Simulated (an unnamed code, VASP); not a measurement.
## Two plane-wave programs on W

```
CELL_PARAMETERS angstrom
-1.56742 1.56742 1.56742
1.56742 -1.56742 1.56742
1.56742 1.56742 -1.56742
ATOMIC_POSITIONS crystal
W 0.00000 0.00000 0.00000
```

Alike in both runs: functional LDA; k mesh 19 × 19 × 19; occupations fermi-dirac, width 0.08 eV; no spin polarisation.

The unnamed code relaxed the structure, and its values are those at the end. VASP's run is a single point on that final structure, the one shown.

|  | VASP | unnamed code |
| --- | --- | --- |
| version | VASP 6.6.1 | unnamed code |
| potentials or method | VASP PAW LDA potentials, release 64 (W_sv) | PAW with the unnamed code's default frozen-core files, scalar-relativistic |
| plane-wave cutoff (eV) | 520 | 420 |
| valence electrons in the cell | 14 | 14 |

|  | VASP | unnamed code | unnamed code less VASP |
| --- | --- | --- | --- |
| pressure (GPa) | 2.0 | 0.0 | -1.97 |

LDA's correlation is that of Perdew and Zunger in VASP and of Perdew and Wang (1992) in the unnamed code.

Spin-orbit coupling is off throughout.

Run times:

- unnamed code: 2 s of wall time on 2 threads of an Intel Xeon 6975P-C (Granite Rapids), started by `dft run input.yaml --threads 2 --pin off --max-ram 4096MiB --backend cpu --events-out ev --progress --plain --runs-dir out`.

Each run was timed once on a host shared with other jobs, which can slow it. The unnamed code's time covers its whole relaxation, of 4 steps. The unnamed code was a development build. These times show the scale of the cost.
